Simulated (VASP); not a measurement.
Here is a VASP 6.6.1 calculation.

The input INCAR:

```
SYSTEM = Nd4O
  ALGO = Normal
  EDIFF = 1E-6
  ENCUT = 600
  GGA = PE
  GGA_COMPAT = .False.
  ISIF = 2
  ISMEAR = 0
  LASPH = .True.
  LCHARG = .True.
  LELF = .True.
  LMAXMIX = 6
  LREAL = .False.
  LVHAR = .True.
  LWAVE = .False.
  NBANDS = 33
  NELM = 200
  PREC = Accurate
  SIGMA = 0.1
```

KPOINTS

```
k-points
0
Gamma
  4 4 6
  0 0 0
```

POSCAR

```
Nd4O
1.0
    3.8919738200     -4.0868426400      0.0000000000
    3.8919738200      4.0868426400      0.0000000000
    0.0000000000      0.0000000000      3.4948736900
Nd O
4 1
Direct
    0.8105999900      0.1894000100      0.5000000000
    0.1894000100      0.8105999900      0.5000000000
    0.2852000000      0.2852000000      0.0000000000
    0.7148000000      0.7148000000      0.0000000000
    0.0000000000      0.0000000000      0.0000000000
```

Potentials or basis: VASP PAW PBE potentials, release 64 (Nd_3, O), 4f in core.

Run with:

```bash
$ cat potpaw_PBE.64/Nd_3/POTCAR potpaw_PBE.64/O/POTCAR > POTCAR
$ mpirun -np 1 vasp_std > vasp.out
```

(1) Predict the pressure.

(2) What does it give for the band gap on the k mesh?

Results:

(1) 22.5 GPa.

(2) zero (bands 25 and 26 overlap by 0.70 eV).

Caveat: the cell stands under pressure; spin-orbit coupling is left out, which moves the levels of the heavy elements; the 4f electrons are frozen in the core, so they carry no moment and show no levels; the run has no spin polarisation; forces of over 1 eV/Å act on the atoms, so gaps and moduli don't describe the material at rest.

The PBE single point behind this (5 atoms in its input) took 96 s (wall time) on one MPI rank of Intel Xeon Platinum 8375C (Ice Lake). The host was shared with other jobs.
